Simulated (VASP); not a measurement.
Set up this calculation in VASP 6.6.1, as the native input.

```
Task                   : single point
Functional             : PBE
Potentials or basis    : VASP PAW PBE potentials, release 64 (Al, B, P)
Cutoff                 : 520 eV
k mesh                 : 12 × 12 × 4
Occupations            : gaussian, width 0.1 eV
Spin                   : no spin polarisation
Dipole correction      : no
Further INCAR settings : ALGO = Normal; EDIFF = 1e-06; NBANDS = 36
```

The structure of AlB5P6 lies in POSCAR:

```
AlB5P6
1.0
    3.2934310923      0.0000000000      0.0000000000
   -1.6467155461      2.8521949915      0.0000000000
    0.0000000000      0.0000000000     16.6337062628
Al B P
1 5 6
Direct
    0.0000000000      0.0000000000      0.4962088389
    0.0000000000      0.0000000000      0.9993455151
    0.3333333333      0.6666666667      0.8421250044
    0.6666666667      0.3333333333      0.6854792107
    0.3333333333      0.6666666667      0.3137702217
    0.6666666667      0.3333333333      0.1564917907
    0.0000000000      0.0000000000      0.8807610738
    0.3333333333      0.6666666667      0.7234830616
    0.6666666667      0.3333333333      0.5668876653
    0.0000000000      0.0000000000      0.3525380291
    0.3333333333      0.6666666667      0.1950002985
    0.6666666667      0.3333333333      0.0379092902
```

One way to write it, as run:

INCAR

```
SYSTEM = AlB5P6
PREC     = Accurate       ! precision mode
ENCUT    = 520            ! plane-wave cutoff, eV
EDIFF    = 1E-6           ! SCF threshold, eV
ISMEAR   = 0              ! smearing method
SIGMA    = 0.1            ! smearing width, eV
LREAL    = .False.        ! projectors in reciprocal space
LASPH    = .True.         ! aspherical terms in the spheres
NELM     = 100            ! most SCF steps
ALGO     = Normal         ! electronic algorithm
ISIF     = 2              ! what is computed and relaxed
LWAVE    = .False.        ! write WAVECAR
LCHARG   = .False.        ! write CHGCAR
GGA      = PE             ! functional
NBANDS   = 36             ! bands
```

KPOINTS

```
regular mesh
0
Gamma
  12 12 4
  0 0 0
```

Potentials or basis: VASP PAW PBE potentials, release 64 (Al, B, P).

Launch:

```console
$ cat potpaw_PBE.64/Al/POTCAR potpaw_PBE.64/B/POTCAR potpaw_PBE.64/P/POTCAR > POTCAR
$ mpirun -np 1 vasp_std > vasp.out
```

Results of the run:

The pressure is -0.2 GPa and the largest force is 0.010 eV/Å. The band gap on the k mesh is zero (bands 24 and 25 overlap by 0.45 eV).

Caveat: semilocal functionals underestimate gaps, and a narrow one can read as zero.

Wall time 3.7 min on 1 thread of Intel Xeon 8481C, on a shared host, peak memory 0.46 GiB.
